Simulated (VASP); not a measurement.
BaTiO3:

```
Ba Ti O
1.0
     3.96341    0.00000    0.00000
     0.00000    2.85775    2.87421
     0.00000   -2.85775    2.87421
Ba Ti O
1 1 3
Direct
  0.00000 0.00841 0.00841
  0.50000 0.52396 0.52396
  0.00000 0.49039 0.49039
  0.50000 0.49397 0.98015
  0.50000 0.98015 0.49397
```

Base run:

| Quantity | Value |
| --- | --- |
| Program | VASP 6.6.1 |
| Functional | PBE |
| Potentials or basis | VASP PAW PBE potentials, release 64 (Ba_sv, Ti_sv, O) |
| Cutoff | 520 eV |
| k mesh | 6 × 6 × 6 |
| Occupations | gaussian, width 0.01 eV |
| Spin | no spin polarisation |

Its results: band gap on the k mesh 2.25 eV (least direct gap 2.70 eV); pressure 4.9 GPa; largest force 0.155 eV/Å.

Q: The run is repeated on the same cell with these changes: functional from PBE to r2SCAN. What comes out?

A: Band gap on the k mesh 2.64 eV (least direct gap 3.12 eV); pressure 1.9 GPa; largest force 0.174 eV/Å.

Caveats: spin-orbit coupling is left out, which moves the levels of the heavy elements; the cell stands under pressure (at least some runs); the PAW data sets were made with another functional, which shifts forces and pressure a little (at least some runs).

A k mesh can miss the band edges.

Wall-clock times with 5 atoms in the input: PBE single point, 49 s; r2SCAN single point, 2.2 min. They ran on one MPI rank of Intel Xeon 6975P-C (Granite Rapids). Launch command: `mpirun -np 1 vasp_std > vasp.out`. The times give a sense of scale, and aren't a controlled comparison. The hosts were shared, so the times are rough.
